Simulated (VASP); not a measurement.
CuO:

```
Cu O
1.0
     2.87950    0.00000    0.00000
     0.03907    2.87928    0.00000
     0.01750    0.01724    5.17634
Cu O
2 2
Direct
  0.50000 0.00000 0.50000
  0.00000 0.50000 0.00000
  0.00158 0.99833 0.25011
  0.99842 0.00167 0.74989
```

- Program: VASP 6.6.1
- Task: relaxation of cell and atoms
- Functional: LDA
- Potentials or basis: VASP PAW LDA potentials, release 64 (Cu, O)
- Cutoff: 600 eV
- k mesh: 14 × 14 × 8
- Occupations: gaussian, width 0.1 eV
- Spin: no spin polarisation

At the start: pressure -7.8 GPa; volume 10.73 Å³/atom.

Question: How do energy, volume and symmetry change on relaxing?

Answer: Over 8 steps the energy falls by 12.6 meV/atom and the volume is 10.30 Å³/atom (-4.0 %); space group P4_2/mmc (No. 131, to 0.1 Å) before and after.

The path:
| step | energy change (eV) | largest force (eV/Å) | pressure (GPa) | volume (Å³) |
| --- | --- | --- | --- | --- |
| 1 | 0.0000 | 0.0140 | -7.79 | 42.92 |
| 2 | -0.0156 | 0.0028 | 7.75 | 39.75 |
| 3 | -0.0500 | 0.0085 | -0.04 | 41.14 |
| 4 | -0.0500 | 0.0085 | 0.42 | 41.10 |
| 5 | -0.0502 | 0.0047 | -0.37 | 41.25 |
| 6 | -0.0502 | 0.0060 | -0.19 | 41.20 |
| 7 | -0.0504 | 0.0035 | 0.07 | 41.20 |
| 8 | -0.0504 | 0.0070 | 0.02 | 41.20 |

Final structure:
```
Cu O
1.0
     2.85468   -0.00250   -0.00033
     0.03624    2.85432   -0.00010
     0.01674    0.01691    5.05579
Cu O
2 2
Direct
  0.50000 0.00000 0.50000
  0.00000 0.50000 0.00000
  0.00136 0.99860 0.24996
  0.99864 0.00140 0.75004
```

The LDA cell relaxation behind this (4 atoms in its input) took 36 min (wall time) on 4 MPI ranks of virtual AMD Turin. Command: `mpirun -np 4 vasp_std > vasp.out`. The host was shared with other jobs.
